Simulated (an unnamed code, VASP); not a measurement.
**TiSi2 in VASP and in the unnamed code**

INCAR

```
PREC = Accurate
ENCUT = 520
EDIFF = 1E-6
ISMEAR = 0
SIGMA = 0.15
LREAL = False
LASPH = True
NELM = 80
ALGO = Normal
ISIF = 2
LWAVE = False
LCHARG = False
NBANDS = 17
```

File KPOINTS:

```
Automatic mesh
0
Gamma
  18 18 18
```

Contents of POSCAR:

```
TiSi2
1.0
   -1.4142358918      1.6390264877      4.0241028366
    1.4142358918     -1.6390264877      4.0241028366
    1.4142358918      1.6390264877     -4.0241028366
Ti Si
1 2
Direct
    0.0000000000      0.0000000000      0.0000000000
    0.3490558154      0.3490558154      0.0000000000
    0.6509441846      0.6509441846      0.0000000000
```

Input for the unnamed code:

```yaml
crystal:
  lattice:
    - [-1.4142358918, 1.6390264877, 4.0241028366]
    - [1.4142358918, -1.6390264877, 4.0241028366]
    - [1.4142358918, 1.6390264877, -4.0241028366]
  atoms:
    - { symbol: Ti, position: [0.0, 0.0, 0.0] }
    - { symbol: Si, position: [0.3490558154, 0.3490558154, 0.0] }
    - { symbol: Si, position: [0.6509441846, 0.6509441846, 0.0] }
basis:
  ecutwfc: 520.0
kpoints:
  mp_grid: { grid: [18, 18, 18] }
hamiltonian:
  xc: lda
  pseudopotentials: { kind: paw, paw: { folder: soft_1 } }
scf:
  occupations: { method: gaussian, width: 0.15 }
output:
  forces: true
  stress: true
  eigenvalues: true
  write_density: true
  write_potential: true
  elf: true
  volumetric_format: npy
```

Alike in both runs: task single point; functional LDA; k mesh 18 × 18 × 18; occupations gaussian, width 0.15 eV; no spin polarisation.

|  | VASP | unnamed code |
| --- | --- | --- |
| version | VASP 6.6.1 | unnamed code |
| potentials or method | VASP PAW LDA potentials, release 64 (Ti_sv, Si) | scalar-relativistic, plane waves, PAW |
| plane-wave cutoff (eV) | 520 | 520 |
| valence electrons in the cell | 20 | 20 |

The unnamed code gave:

| Property | Result |
| --- | --- |
| gap on the k mesh at the Fermi level (eV) | none |
| pressure (GPa) | 20.4 |
| traceless stress, the component that is largest in VASP (GPa) | 3.87 |
| rms of the force components (eV/Å) | 1.034 |

Question: Estimate VASP's values.

Answer: gap on the k mesh at the Fermi level (eV): none; pressure (GPa): 20.6; traceless stress, the component that is largest in VASP (GPa): 3.91; rms of the force components (eV/Å): 1.037.

The unnamed code warns that its potentials were made for another functional, while VASP's fit it. LDA's correlation is that of Perdew and Zunger in VASP and of Perdew and Wang (1992) in the unnamed code. Atom by atom the forces differ by 0.004 eV/Å (rms over components). A gap of «none» marks a metal or a gap that the smearing closes.

Cost of the runs:

|  | VASP | unnamed code |
| --- | --- | --- |
| wall time | not given | 46 s |
| run on | 1 core | 2 threads |
| processor | AMD EPYC 9R45 (Zen 5) | Arm Neoverse N1 |
| launch command | `mpirun -np 1 vasp_std > vasp.out` | `dft run input.yaml --threads 2 --pin off --max-ram 4096MiB --backend cpu --events-out ev --progress --plain --runs-dir out` |

Each time is that of a single run on a host shared with other jobs, which can slow it. A time includes anything else that the run computed. The unnamed code was a development build.
